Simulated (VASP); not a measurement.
A run of VASP 6.6.1:

Contents of INCAR:

```
SYSTEM = TiTeS
PREC = Accurate ; ENCUT = 500
EDIFF = 1E-6 ; ISMEAR = 0
SIGMA = 0.01 ; LREAL = .FALSE.
LASPH = .TRUE. ; NELM = 200
ALGO = Normal ; ISIF = 2
LWAVE = .FALSE. ; LCHARG = .FALSE.
LMAXMIX = 4 ; LDAU = .TRUE.
LDAUTYPE = 2 ; LDAUL = 2 -1 -1
LDAUU = 7 0 0 ; LDAUJ = 0 0 0
LDAUPRINT = 1 ; GGA = PS
NBANDS = 19 ; GGA_COMPAT = .FALSE.
```

The input KPOINTS:

```
Automatic mesh
0
G
  6 6 4
  0 0 0
```

File POSCAR:

```
TiTeS
1.0
    3.6035010000      0.0000000000      0.0000000000
   -1.8017510000      3.1207240000      0.0000000000
    0.0000000000      0.0000000000      6.5255860000
Ti Te S
1 1 1
Direct
    0.3333333333      0.6666666667      0.0332650000
    0.0000000000      0.0000000000      0.7470100000
    0.6666666667      0.3333333333      0.2197240000
```

Potentials or basis: VASP PAW PBE potentials, release 64 (Ti_sv, Te, S).

The run is started by

```bash
$ cat potpaw_PBE.64/Ti_sv/POTCAR potpaw_PBE.64/Te/POTCAR potpaw_PBE.64/S/POTCAR > POTCAR
$ mpirun -np 1 vasp_std > vasp.out
```

Hardware: 1 thread of Intel Xeon 8259CL, on a shared host.

**Question.** How long does it take, and how much memory?

**Answer.** It took 65 s on 1 thread of Intel Xeon 8259CL (shared host), peak memory 0.2 GiB. Counts: scf iterations 17, k points 24.
